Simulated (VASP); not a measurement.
Here is a VASP 6.6.1 calculation.

The input INCAR:

```
SYSTEM = BaGa2B2O6
  ALGO = Normal
  EDIFF = 1E-6
  ENCUT = 600
  GGA = PE
  GGA_COMPAT = .FALSE.
  ISIF = 2
  ISMEAR = -5
  LASPH = .TRUE.
  LCHARG = .FALSE.
  LREAL = .FALSE.
  LWAVE = .FALSE.
  NBANDS = 50
  NELM = 120
  PREC = Accurate
  SIGMA = 0.1
```

Contents of KPOINTS:

```
k-points
0
G
  5 5 5
  0 0 0
```

File POSCAR:

```
BaGa2B2O6
1.0
    0.0000000000      5.1039310000      0.0000000000
    4.5270140000     -2.5519660000      0.0000000000
   -1.4684800000      2.5519660000     -5.4324550000
O Ga B Ba
6 2 2 1
Direct
    0.2780000000      0.3780000000      0.8220000000
    0.7220000000      0.6220000000      0.1780000000
    0.2970000000      0.7617000000      0.7257000000
    0.2610000000      0.2383000000      0.2743000000
    0.7030000000      0.2383000000      0.2743000000
    0.7390000000      0.7617000000      0.7257000000
    0.2111700000      0.7391900000      0.3168500000
    0.7888300000      0.2608100000      0.6831500000
    0.4370000000      0.6260000000      0.7520000000
    0.5630000000      0.3740000000      0.2480000000
    0.0000000000      0.0000000000      0.0000000000
```

Potentials or basis: VASP PAW PBE potentials, release 64 (O, Ga_d, B, Ba_sv).

Run with:

```sh
$ cat potpaw_PBE.64/O/POTCAR potpaw_PBE.64/Ga_d/POTCAR potpaw_PBE.64/B/POTCAR potpaw_PBE.64/Ba_sv/POTCAR > POTCAR
$ mpirun -np 1 vasp_std > vasp.out
```

Task: What does it give for the band gap on the k mesh?

Result: Zero (bands 39 and 40 overlap by 0.76 eV).

Task: What does it give for the pressure?

Result: 46.7 GPa.

Task: Estimate the largest force.

Result: 4.459 eV/Å.

Stress tensor (GPa, compression positive):
```
53.68  0.00  4.18
 0.00 47.08  0.00
 4.18  0.00 39.27
```

Caveat: the stress differs along the axes, from 39 to 54 GPa; spin-orbit coupling is left out, which moves the levels of the heavy elements; forces of over 1 eV/Å act on the atoms, so gaps and moduli don't describe the material at rest; tetrahedron occupations give inexact forces and stress in metals.

Time and hardware: the PBE single point behind this (11 atoms in its input) took 13 min (wall time) on one MPI rank of Intel Xeon 8259CL. The host was shared with other jobs, which can slow a run.
